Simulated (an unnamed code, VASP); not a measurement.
One calculation of GaNi, two programs

```
Ga Ni
1.0
     2.88118    0.00000    0.00000
     0.00000    2.88118    0.00000
     0.00000    0.00000    2.88118
Ga Ni
1 1
Direct
  0.00227 0.02022 0.99983
  0.52443 0.50790 0.50061
```

Alike in both runs: task single point; functional LDA; k mesh 7 × 7 × 7; occupations fermi-dirac, width 0.1 eV; collinear spin.

|  | VASP | unnamed code |
| --- | --- | --- |
| version | VASP 6.6.1 | unnamed code |
| potentials or method | VASP PAW LDA potentials, release 64 (Ga_d, Ni), cutoff 520 eV | plane waves, PAW |
| valence electrons in the cell | 23 | 31 |

```csv
,VASP,unnamed code,unnamed code less VASP
pressure (GPa),-6.5,-6.9,-0.45
"traceless stress, the component that is largest in VASP (GPa)",-0.37,-0.36,+0.003
rms of the force components (eV/Å),0.193,0.188,-0.0045
net moment per atom (μB),0.00,0.00,0.000
```

LDA's correlation is that of Perdew and Zunger in VASP and of Perdew and Wang (1992) in the unnamed code. Atom by atom the forces differ by 0.004 eV/Å (rms over components). VASP's potentials hold 23 valence electrons a cell and the unnamed code's 31, so a difference there can come from the potentials and not from the codes. The unnamed code's warnings: seeded moment not kept, stress scf threshold loose.

Run times:

- unnamed code: 37 s of wall time on 1 thread of an Arm Neoverse V1.

Each time is that of a single run on a shared host, so it is rough. A time includes anything else that the run computed. The unnamed code was a development build. These times show the scale of the cost.
